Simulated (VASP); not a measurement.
# ScAs5 (P6/mmm) in VASP: notebook

The runs below take ScAs5 through single point, with PBE.

Everything below comes from runs of VASP 6.6.1. Logs are shortened: lines on timing, memory, paths and dates and some standing lists are left out, and cuts for length are marked.

## 1. The cell of the first run

Symmetry: P6/mmm, No. 191, hexagonal system. The conventional cell has a = 5.746 Å, b = 5.746 Å, c = 4.670 Å, α = 90.00°, β = 90.00°, γ = 120.00°. Within 4.4 Å of Sc (site symmetry 6/mmm) lie 18 As at 3.32 to 3.70 Å. Within 3.8 Å of As (site symmetry mmm) lie 8 As at 2.86 to 2.87 Å and 4 Sc at 3.70 Å. Within 3.8 Å of As (site symmetry -6m2) lie 9 As at 2.86 to 3.32 Å and 3 Sc at 3.32 Å.

The cell was generated, and may not be a known phase.

## 2. Single point, PBE

Contents of INCAR:

```
SYSTEM = ScAs5
ALGO = Normal
EDIFF = 1E-6
ENCUT = 520
GGA = PE
ISIF = 2
ISMEAR = 0
LASPH = .True.
LCHARG = .False.
LREAL = .False.
LWAVE = .False.
NBANDS = 27
NELM = 60
PREC = Accurate
SIGMA = 0.1
```

Contents of KPOINTS:

```
k-points
0
Gamma
  6 6 4
  0 0 0
```

Contents of POSCAR:

```
ScAs5
1.0
    5.7464482000      0.0000000000      0.0000000000
   -2.8732241000      4.9765701200      0.0000000000
    0.0000000000      0.0000000000      4.6703653800
Sc As
1 5
Direct
    0.0000000000      0.0000000000      0.0000000000
    0.0000000000      0.5000000000      0.5000000000
    0.3333333300      0.6666666700      0.0000000000
    0.6666666700      0.3333333300      0.0000000000
    0.5000000000      0.0000000000      0.5000000000
    0.5000000000      0.5000000000      0.5000000000
```

Potentials or basis: VASP PAW PBE potentials, release 64 (Sc_sv, As).

Command:

```bash
$ cat potpaw_PBE.64/Sc_sv/POTCAR potpaw_PBE.64/As/POTCAR > POTCAR
$ mpirun -np 1 vasp_std > vasp.out
```

OUTCAR:

```text
SYSTEM = ScAs5
   EDIFF = 1E-6
   ENCUT = 520
   GGA = PE
   ISIF = 2
   ISMEAR = 0
   LASPH = .True.
   LREAL = .False.
   NELM = 60
   PREC = Accurate

 ion  position               nearest neighbor table
   1  0.000  0.000  0.000-
   2  0.000  0.500  0.500-   3 2.86   4 2.86   3 2.86   4 2.86   5 2.87   5 2.87   6 2.87   6 2.87

   3  0.333  0.667  0.000-   5 2.86   5 2.86   2 2.86   2 2.86   6 2.86   6 2.86
   4  0.667  0.333  0.000-   5 2.86   5 2.86   2 2.86   2 2.86   6 2.86   6 2.86
   5  0.500  0.000  0.500-   3 2.86   4 2.86   3 2.86   4 2.86   2 2.87   6 2.87   6 2.87   2 2.87

   6  0.500  0.500  0.500-   3 2.86   4 2.86   3 2.86   4 2.86   5 2.87   5 2.87   2 2.87   2 2.87

  LATTYP: Found a hexagonal cell.
 ALAT       =     5.7464482000
 C/A-ratio  =     0.8127394901

  Lattice vectors:

 A1 = (   5.7464482000,   0.0000000000,   0.0000000000)
 A2 = (  -2.8732241000,   4.9765701200,   0.0000000000)
 A3 = (   0.0000000000,   0.0000000000,   4.6703653800)

Analysis of symmetry for initial positions (statically):
=====================================================================
 Subroutine PRICEL returns:
 Original cell was already a primitive cell.

 Routine SETGRP: Setting up the symmetry group for a
 hexagonal supercell.

 Subroutine GETGRP returns: Found 24 space group operations
 (whereof 24 operations were pure point group operations)
 out of a pool of 24 trial point group operations.

The static configuration has the point symmetry D_6h.

Analysis of symmetry for dynamics (positions and initial velocities):
=====================================================================
 Subroutine PRICEL returns:
 Original cell was already a primitive cell.

 Routine SETGRP: Setting up the symmetry group for a
 hexagonal supercell.

 Subroutine GETGRP returns: Found 24 space group operations
 (whereof 24 operations were pure point group operations)
 out of a pool of 24 trial point group operations.

The dynamic configuration has the point symmetry D_6h.

 Subroutine INISYM returns: Found 24 space group operations
 (whereof 24 operations are pure point group operations),
 and found     1 'primitive' translations

----------------------------------------------------------------------------------------

                                     Primitive cell

  volume of cell :     133.5613

  direct lattice vectors                    reciprocal lattice vectors
     5.746448200  0.000000000  0.000000000     0.174020537  0.100470804  0.000000000
    -2.873224100  4.976570120  0.000000000     0.000000000  0.200941608  0.000000000
     0.000000000  0.000000000  4.670365380     0.000000000  0.000000000  0.214116010

  length of vectors
     5.746448200  5.746448198  4.670365380     0.200941607  0.200941608  0.214116010

  position of ions in fractional coordinates (direct lattice)
     0.000000000  0.000000000  0.000000000
     0.000000000  0.500000000  0.500000000
     0.333333330  0.666666670  0.000000000
     0.666666670  0.333333330  0.000000000
     0.500000000  0.000000000  0.500000000
     0.500000000  0.500000000  0.500000000

  ion indices of the primitive-cell ions
   primitive index   ion index
                 1           1
                 2           2
                 3           3
                 4           4
                 5           5
                 6           6

----------------------------------------------------------------------------------------

 KPOINTS: k-points

Automatic generation of k-mesh.
 Grid dimensions read from file:
 generate k-points for:    6    6    4

 Generating k-lattice:

  Cartesian coordinates                     Fractional coordinates (reciprocal lattice)
     0.029003423  0.016745134  0.000000000     0.166666667  0.000000000  0.000000000
     0.000000000  0.033490268  0.000000000     0.000000000  0.166666667  0.000000000
     0.000000000  0.000000000  0.053529002     0.000000000  0.000000000  0.250000000

  Length of vectors
     0.033490268  0.033490268  0.053529002

  Shift w.r.t. Gamma in fractional coordinates (k-lattice)
     0.000000000  0.000000000  0.000000000

 Subroutine IBZKPT returns following result:
 ===========================================

 Found     21 irreducible k-points:

 Following reciprocal coordinates:
            Coordinates               Weight
  0.000000  0.000000  0.000000      1.000000
  0.166667  0.000000  0.000000      6.000000
  0.333333  0.000000  0.000000      6.000000
  0.500000  0.000000  0.000000      3.000000
  0.166667  0.166667  0.000000      6.000000
  0.333333  0.166667  0.000000     12.000000
[... 13 lines left out ...]
  0.333333  0.166667  0.500000     12.000000
  0.333333  0.333333  0.500000      2.000000
   k-points           NKPTS =     21   k-points in BZ     NKDIM =     21   number of bands    NBANDS=     27
   number of dos      NEDOS =    301   number of ions     NIONS =      6
   total plane-waves  NPLWV =  82944
   dimension x,y,z NGX =    48 NGY =   48 NGZ =   36
   dimension x,y,z NGXF=    96 NGYF=   96 NGZF=   72
   ions per type =               1   5
   NGX,Y,Z   is equivalent  to a cutoff of  13.89, 13.89, 12.81 a.u.
   NGXF,Y,Z  is equivalent  to a cutoff of  27.77, 27.77, 25.63 a.u.
 SYSTEM =  ScAs5
   PREC   = accura    normal or accurate (medium, high low for compatibility)
   ISTART =      0    job   : 0-new  1-cont  2-samecut
   ICHARG =      2    charge: 1-file 2-atom 10-const
   ISPIN  =      1    spin polarized calculation?
   LNONCOLLINEAR =      F non collinear calculations
   LSORBIT =      F    spin-orbit coupling
   LASPH  =      T    aspherical Exc in radial PAW
   ENCUT  =  520.0 eV  38.22 Ry    6.18 a.u.  10.68 10.68  8.68*2*pi/ulx,y,z
   NELM   =     60;   NELMIN=  2; NELMDL= -5     # of ELM steps
   EDIFF  = 0.1E-05   stopping-criterion for ELM
   LREAL  =      F    real-space projection
[... 7 lines left out ...]
   TEBEG  =    0.0;   TEEND  =   0.0 temperature during run
   PSTRESS=    0.0 pullay stress
   NELECT =      36.0000    total number of electrons
   NUPDOWN=      -1.0000    fix difference up-down
   EMIN   =  10.00;   EMAX   =-10.00  energy-range for DOS
   EFERMI =   0.00;   METHOD = LEGACY
   ISMEAR =     0;   SIGMA  =   0.10  broadening in eV -4-tet -1-fermi 0-gaus
   EFERMI_NEDOS =   21; number of points for ismear=-14 and -15
   IALGO  =     38    algorithm
   IMIX   =      4    mixing-type and parameters
     AMIX     =   0.40;   BMIX     =  1.00
     AMIX_MAG =   1.60;   BMIX_MAG =  1.00
  volume/ion in A,a.u.               =      22.26       150.22
  Fermi-wavevector in a.u.,A,eV,Ry     =   1.057504  1.998393 15.215606  1.118315
  Thomas-Fermi vector in A             =   2.192780
   LORBIT       =      0    0 simple, 1 ext, 2 COOP (PROOUT), +10 PAW based schemes
   GGA     = PE    functional components
   LHFCALC =     F    Hartree Fock is set to
   AEXX    =    0.0000 exact exchange contribution
   IVDW    =     0    specifies the selected vdW correction
   LEPSILON=     F    determine dielectric tensor
   LRPA    =     F    only Hartree local field effects (RPA)
 non-spin polarized calculation
 Gauss-broadening in eV      SIGMA  =   0.10
  energy-cutoff  :      520.00
  volume of cell :      133.56
 maximum number of plane-waves:      3641
 NGX is ok and might be reduce to    48

 number of electron      35.9999993 magnetization

 Free energy of the ion-electron system (eV)
  ---------------------------------------------------
  ext. energy  EPLUGINS =         0.00000000
  ---------------------------------------------------
  free energy    TOTEN  =       -28.11207414 eV

  energy without entropy =      -28.09443507  energy(sigma->0) =      -28.10325461

 E-fermi :   5.1961     XC(G=0):  -9.9843

 val. band max:        5.1723695129   @ k =   0.0000   0.0000   0.2500
 cond. band min:       5.2071938792   @ k =   0.3333   0.3333   0.2500
 fundamental gap:      0.0348243663
 Fermi energy:         5.1960803489

 k-point     1 :       0.0000    0.0000    0.0000
  band No.  band energies     occupation
      1     -45.8376      2.00000
      2     -24.5450      2.00000
      3     -24.3586      2.00000
      4     -24.3586      2.00000
      5      -9.2956      2.00000
      6      -5.3184      2.00000
[... 19 lines left out ...]
     26       7.0620      0.00000
     27       8.3760      0.00000

 k-point     2 :       0.1667    0.0000    0.0000
  band No.  band energies     occupation
      1     -45.8376      2.00000
      2     -24.5450      2.00000
      3     -24.3587      2.00000
      4     -24.3586      2.00000
      5      -9.1727      2.00000
      6      -6.1331      2.00000
[... 19 lines left out ...]
     26       7.2182      0.00000
     27       7.6678      0.00000

 k-point     3 :       0.3333    0.0000    0.0000
  band No.  band energies     occupation
      1     -45.8376      2.00000
      2     -24.5450      2.00000
      3     -24.3591      2.00000
      4     -24.3587      2.00000
      5      -8.8311      2.00000
      6      -7.0774      2.00000
[... 19 lines left out ...]
     26       7.0822      0.00000
     27       7.4780      0.00000

 k-point     4 :       0.5000    0.0000    0.0000
  band No.  band energies     occupation
      1     -45.8376      2.00000
      2     -24.5450      2.00000
      3     -24.3592      2.00000
      4     -24.3587      2.00000
      5      -8.5190      2.00000
      6      -7.5993      2.00000
[... 19 lines left out ...]
     26       7.2925      0.00000
     27       7.6053      0.00000
[... 426 lines left out ...]
      4     -24.3584      2.00000
      5      -7.8509      2.00000
      6      -6.6269      2.00000
[... 19 lines left out ...]
     26       8.1335      0.00000
     27       8.4247      0.00000

 k-point    20 :       0.3333    0.1667    0.5000
  band No.  band energies     occupation
      1     -45.8375      2.00000
      2     -24.5480      2.00000
      3     -24.3588      2.00000
      4     -24.3585      2.00000
      5      -7.4353      2.00000
      6      -6.4197      2.00000
[... 19 lines left out ...]
     26       7.5184      0.00000
     27       7.8614      0.00000

 k-point    21 :       0.3333    0.3333    0.5000
  band No.  band energies     occupation
      1     -45.8375      2.00000
      2     -24.5480      2.00000
      3     -24.3587      2.00000
      4     -24.3587      2.00000
      5      -6.9680      2.00000
      6      -6.9680      2.00000
[... 19 lines left out ...]
     26       7.5058      0.00000
     27       7.5063      0.00000

------------------------ aborting loop because EDIFF is reached ----------------------------------------

  FORCE on cell =-STRESS in cart. coord.  units (eV):
  Direction    XX          YY          ZZ          XY          YZ          ZX
  --------------------------------------------------------------------------------------
  -------------------------------------------------------------------------------------
  Total       -3.7599780     -3.7599780     -1.1712809      0.0000000     -0.0000000      0.0000000
  in kB      -45.1040361    -45.1040360    -14.0504794      0.0000000     -0.0000000      0.0000000
  external PRESSURE =     -34.7528505 kB  Pullay stress =       0.0000000 kB

 VOLUME and BASIS-vectors are now :
 -----------------------------------------------------------------------------
  energy-cutoff  :      520.00
  volume of cell :      133.56
      direct lattice vectors                 reciprocal lattice vectors
     5.746448200  0.000000000  0.000000000     0.174020537  0.100470804  0.000000000
    -2.873224100  4.976570120  0.000000000     0.000000000  0.200941608  0.000000000
     0.000000000  0.000000000  4.670365380     0.000000000  0.000000000  0.214116010

 POSITION                                       TOTAL-FORCE (eV/Angst)
 -----------------------------------------------------------------------------------
      0.00000      0.00000      0.00000         0.000000      0.000000      0.000000
     -1.43661      2.48829      2.33518         0.000000      0.000000      0.000000
     -0.00000      3.31771      0.00000        -0.000000     -0.000000      0.000000
      2.87322      1.65886      0.00000         0.000000     -0.000000     -0.000000
      2.87322      0.00000      2.33518         0.000000      0.000000      0.000000
      1.43661      2.48829      2.33518         0.000000      0.000000      0.000000
 -----------------------------------------------------------------------------------
    total drift:                                0.000000     -0.000000     -0.000000

  FREE ENERGIE OF THE ION-ELECTRON SYSTEM (eV)
  ---------------------------------------------------
  free  energy   TOTEN  =       -28.1120741409 eV

  energy  without entropy=      -28.0944350712  energy(sigma->0) =      -28.10325461
```

It took 1.9 min on 1 thread of Intel Xeon Platinum 8259CL at 2.50GHz (Skylake/Cascade Lake), shared host; peak memory 0.3 GiB.

Results:

```
Free energy            : -28.1121 eV
Pressure               : -3.5 GPa
Band gap on the k mesh : zero (bands 18 and 19 overlap by 1.66 eV)
```

Caveat: the cell stands under tension.

[end of part 1 of 2]

The gap in the log of VASP goes by the Fermi energy; the results here count the filled bands.